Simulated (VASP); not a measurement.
# Si (Fd-3m) in VASP: relaxation of cell and atoms with r2SCAN

Aim: the relaxation of cell and atoms of Si with r2SCAN.

All numbers are computed with VASP 6.6.1; they aren't measurements. Logs are shortened: lines on timing, memory, paths and dates and some standing lists are left out, and cuts for length are marked.

**1. The cell of the first run**

It takes space group Fd-3m (No. 227, cubic). Conventional cell: a = 5.444 Å, b = 5.444 Å, c = 5.444 Å, α = 90.00°, β = 90.00°, γ = 90.00°. Si (site symmetry -43m) has 4 Si at 2.36 Å within 3.1 Å.

**2. Relaxation of cell and atoms, r2SCAN**

POSCAR

```
Si
1.0
    0.0000000000      2.7218511900      2.7218511900
    2.7218511900      0.0000000000      2.7218511900
    2.7218511900      2.7218511900      0.0000000000
Si
2
Direct
    0.7500000000      0.7500000000      0.7500000000
    0.5000000000      0.5000000000      0.5000000000
```

INCAR.step1

```
  PREC = Accurate
  ENCUT = 550
  ISMEAR = 0
  SIGMA = 0.02
  LREAL = False
  LASPH = True
  NELM = 120
  GGA = PE
  ALGO = Normal
  EDIFF = 1E-5
  LWAVE = True
  LCHARG = False
  GGA_COMPAT = False
  IBRION = 2
  ISIF = 3
  EDIFFG = -0.005
  NELMIN = 4
  NSW = 100
```

INCAR.step2

```
  PREC = Accurate
  ENCUT = 550
  EDIFF = 1E-7
  ISMEAR = 0
  SIGMA = 0.02
  LREAL = False
  LASPH = True
  NELM = 120
  ALGO = Normal
  ISIF = 3
  LWAVE = False
  LCHARG = False
  METAGGA = R2SCAN
  LMIXTAU = True
  IBRION = 2
  NSW = 100
  EDIFFG = -0.002
  ISTART = 1
  GGA_COMPAT = False
  NELMIN = 4
```

KPOINTS

```
Automatic mesh
0
Gamma
  8 8 8
```

Potentials or basis: VASP PAW PBE potentials, release 64 (Si).

The run is started by

```
cat potpaw_PBE.64/Si/POTCAR > POTCAR
cp INCAR.step1 INCAR
mpirun -np 1 vasp_std > vasp.out
cp INCAR.step2 INCAR
mpirun -np 1 vasp_std > vasp.out
```

OUTCAR:

```text
PREC = Accurate
   ENCUT = 550
   EDIFF = 1E-7
   ISMEAR = 0
   LREAL = False
   LASPH = True
   NELM = 120
   ISIF = 3
   METAGGA = R2SCAN
   IBRION = 2
   NSW = 100
   EDIFFG = -0.002
   ISTART = 1
   NELMIN = 4

 ion  position               nearest neighbor table
   1  0.750  0.750  0.750-   2 2.36   2 2.36   2 2.36   2 2.36
   2  0.500  0.500  0.500-   1 2.36   1 2.36   1 2.36   1 2.36

  LATTYP: Found a face centered cubic cell.
 ALAT       =     5.4437023800

  Lattice vectors:

 A1 = (   0.0000000000,   2.7218511900,   2.7218511900)
 A2 = (   2.7218511900,   0.0000000000,   2.7218511900)
 A3 = (   2.7218511900,   2.7218511900,   0.0000000000)

Analysis of symmetry for initial positions (statically):
=====================================================================
 Subroutine PRICEL returns:
 Original cell was already a primitive cell.

 Routine SETGRP: Setting up the symmetry group for a
 face centered cubic supercell.

 Subroutine GETGRP returns: Found 48 space group operations
 (whereof 24 operations were pure point group operations)
 out of a pool of 48 trial point group operations.

The static configuration has the point symmetry T_d .
 The point group associated with its full space group is O_h .

Analysis of symmetry for dynamics (positions and initial velocities):
=====================================================================
 Subroutine PRICEL returns:
 Original cell was already a primitive cell.

 Routine SETGRP: Setting up the symmetry group for a
 face centered cubic supercell.

 Subroutine GETGRP returns: Found 48 space group operations
 (whereof 24 operations were pure point group operations)
 out of a pool of 48 trial point group operations.

The dynamic configuration has the point symmetry T_d .
 The point group associated with its full space group is O_h .

 Subroutine INISYM returns: Found 48 space group operations
 (whereof 24 operations are pure point group operations),
 and found     1 'primitive' translations

----------------------------------------------------------------------------------------

                                     Primitive cell

  volume of cell :      40.3295

  direct lattice vectors                    reciprocal lattice vectors
     0.000000000  2.721851190  2.721851190    -0.183698507  0.183698507  0.183698507
[... 101 lines left out ...]
   ISMEAR =     0;   SIGMA  =   0.02  broadening in eV -4-tet -1-fermi 0-gaus
   EFERMI_NEDOS =   21; number of points for ismear=-14 and -15
   IALGO  =     38    algorithm
   IMIX   =      4    mixing-type and parameters
     AMIX     =   0.40;   BMIX     =  1.00
     AMIX_MAG =   1.60;   BMIX_MAG =  1.00
  volume/ion in A,a.u.               =      20.16       136.08
  Fermi-wavevector in a.u.,A,eV,Ry     =   0.954766  1.804247 12.402783  0.911579
  Thomas-Fermi vector in A             =   2.083543
   LORBIT       =      0    0 simple, 1 ext, 2 COOP (PROOUT), +10 PAW based schemes
   METAGGA = R2SCAN    functional components
   LHFCALC =     F    Hartree Fock is set to
   AEXX    =    0.0000 exact exchange contribution
   IVDW    =     0    specifies the selected vdW correction
   LEPSILON=     F    determine dielectric tensor
   LRPA    =     F    only Hartree local field effects (RPA)
 conjugate gradient relaxation of ions
 non-spin polarized calculation
 Gauss-broadening in eV      SIGMA  =   0.02
  energy-cutoff  :      550.00
  volume of cell :       40.33
 maximum number of plane-waves:      1243
 NGX is ok and might be reduce to    30

--------------------------------------- Ionic step        1  -------------------------------------------

 number of electron       8.0000001 magnetization

 Free energy of the ion-electron system (eV)
  ---------------------------------------------------
  ext. energy  EPLUGINS =         0.00000000
  ---------------------------------------------------
  free energy    TOTEN  =       -17.54697325 eV

  energy without entropy =      -17.54697325  energy(sigma->0) =      -17.54697325

------------------------ aborting loop because EDIFF is reached ----------------------------------------

  FORCE on cell =-STRESS in cart. coord.  units (eV):
  Direction    XX          YY          ZZ          XY          YZ          ZX
  --------------------------------------------------------------------------------------
  -------------------------------------------------------------------------------------
  Total       -0.0508456     -0.0508456     -0.0508456      0.0000000     -0.0000000      0.0000000
  in kB       -2.0199501     -2.0199501     -2.0199501      0.0000000     -0.0000000      0.0000000
  external PRESSURE =      -2.0199501 kB  Pullay stress =       0.0000000 kB
[... 59 lines left out ...]
--------------------------------------- Ionic step        3  -------------------------------------------

 number of electron       8.0000001 magnetization

 Free energy of the ion-electron system (eV)
  ---------------------------------------------------
  ext. energy  EPLUGINS =         0.00000000
  ---------------------------------------------------
  free energy    TOTEN  =       -17.54702788 eV

  energy without entropy =      -17.54702788  energy(sigma->0) =      -17.54702788

 E-fermi :   5.8123     XC(G=0):  -9.8344

 val. band max:        5.6876336800   @ k =   0.0000   0.0000   0.0000
 cond. band min:       6.5095358111   @ k =   0.3750   0.3750   0.0000
 fundamental gap:      0.8219021311
 Fermi energy:         5.8122781004

 k-point     1 :       0.0000    0.0000    0.0000
  band No.  band energies     occupation
      1      -6.8028      2.00000
      2       5.6876      2.00000
      3       5.6876      2.00000
      4       5.6876      2.00000
      5       8.4435      0.00000
      6       8.4435      0.00000
      7       8.4435      0.00000
      8       9.6147      0.00000
[... 243 lines left out ...]
 k-point    24 :      -0.3750    0.2500    0.1250
  band No.  band energies     occupation
      1      -3.7967      2.00000
      2      -1.3674      2.00000
      3       2.1135      2.00000
      4       3.4289      2.00000
      5       9.0702      0.00000
      6       9.0981      0.00000
      7      12.0133      0.00000
      8      13.2843      0.00000

 [... further k-points ...]

------------------------ aborting loop because EDIFF is reached ----------------------------------------

  FORCE on cell =-STRESS in cart. coord.  units (eV):
  Direction    XX          YY          ZZ          XY          YZ          ZX
  --------------------------------------------------------------------------------------
  -------------------------------------------------------------------------------------
  Total        0.0013352      0.0013352      0.0013352     -0.0000000     -0.0000000     -0.0000000
  in kB        0.0531559      0.0531559      0.0531559     -0.0000000     -0.0000000     -0.0000000
  external PRESSURE =       0.0531559 kB  Pullay stress =       0.0000000 kB
[... 17 lines left out ...]
  FREE ENERGIE OF THE ION-ELECTRON SYSTEM (eV)
  ---------------------------------------------------
  free  energy   TOTEN  =       -17.5470278807 eV

  energy  without entropy=      -17.5470278807  energy(sigma->0) =      -17.54702788

 reached required accuracy - stopping structural energy minimisation
```

OUTCAR.step1:

```text
PREC = Accurate
   ENCUT = 550
   ISMEAR = 0
   LREAL = False
   LASPH = True
   NELM = 120
   GGA = PE
   EDIFF = 1E-5
[... 557 lines left out ...]
  -------------------------------------------------------------------------------------
  Total        0.0011220      0.0011220      0.0011220      0.0000000      0.0000000      0.0000000
  in kB        0.0439692      0.0439692      0.0439692      0.0000000      0.0000000      0.0000000
  external PRESSURE =       0.0439692 kB  Pullay stress =       0.0000000 kB
[... 17 lines left out ...]
  FREE ENERGIE OF THE ION-ELECTRON SYSTEM (eV)
  ---------------------------------------------------
  free  energy   TOTEN  =       -10.8460682119 eV

  energy  without entropy=      -10.8460682119  energy(sigma->0) =      -10.84606821

 reached required accuracy - stopping structural energy minimisation
```

Wall time 2 min (1 thread of Intel Xeon (Emerald Rapids), shared host); peak memory 0.17 GiB.

What came out:

| Property | Result |
| --- | --- |
| Free energy | -17.5470 eV |
| Relaxed volume | 20.12 Å³/atom |
| Relaxed cell | a = 3.847 Å, b = 3.847 Å, c = 3.847 Å, α = 60.00°, β = 60.00°, γ = 60.00° |
| Space group after relaxing (to 0.1 Å) | Fd-3m (No. 227) |
| Energy gained by relaxing | 0.0 meV/atom |
| Ionic steps | 3 |
| Pressure after relaxing | 0.0 GPa |
| Band gap on the k mesh | 0.82 eV (least direct gap 2.76 eV) |

Final structure:
```
CELL_PARAMETERS angstrom
0.00000 2.71992 2.71992
2.71992 0.00000 2.71992
2.71992 2.71992 0.00000
ATOMIC_POSITIONS crystal
Si 0.75000 0.75000 0.75000
Si 0.50000 0.50000 0.50000
```

Caveat: the PAW data sets were made with another functional, which shifts forces and pressure a little. A k mesh can miss the band edges.
